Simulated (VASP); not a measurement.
Runs of VASP 6.6.1 on Au. The structure is that of space group Fm-3m (No. 225), or close to it. The cells are those of the table. 

```csv
task,cell,smearing,gap on the mesh (eV),pressure (GPa)
single point,"a = 2.774 Å, angles 60.0°, 1 atom",gaussian 0.1 eV,none,(b)
single point,"a = 2.891 Å, angles 60.0°, 1 atom",gaussian 0.1 eV,none,-4.8
single point,"a = 2.804 Å, angles 60.0°, 1 atom",gaussian 0.1 eV,none,15.0
relaxation of cell and atoms,"relaxed from a = 2.863 Å, angles 60.0°, 1 atom",fermi-dirac 0.15 eV,none,0.0
single point,"a = 2.919 Å, angles 60.0°, 1 atom",gaussian 0.1 eV,none,-9.2
single point,"a = 2.834 Å, angles 60.0°, 1 atom",gaussian 0.1 eV,none,(a)
```

Alike in all rows: level LDA; potentials or basis VASP PAW LDA potentials, release 64 (Au); no spin polarisation; k mesh 18 × 18 × 18.

Fill in the values left out.

(a) 7.0; (b) 24.7.

Caveats: spin-orbit coupling is left out, which moves the levels of the heavy elements; the cell stands under pressure (at least some runs); the cell stands under tension (at least some runs).

A k mesh can miss the band edges, and the runs leave out spin-orbit coupling on Au.

A gap of «none» marks levels without a gap at the run's occupations.

Wall time of the runs: LDA single point (5 runs), 16 to 32 s each; LDA cell relaxation, 35 s. They ran on one MPI rank of Intel Xeon (Emerald Rapids) or Intel Xeon 8481C. Launch command: `mpirun -np 1 vasp_std > vasp.out`. This isn't a like-for-like benchmark. The hosts were shared with other jobs, which can slow a run.
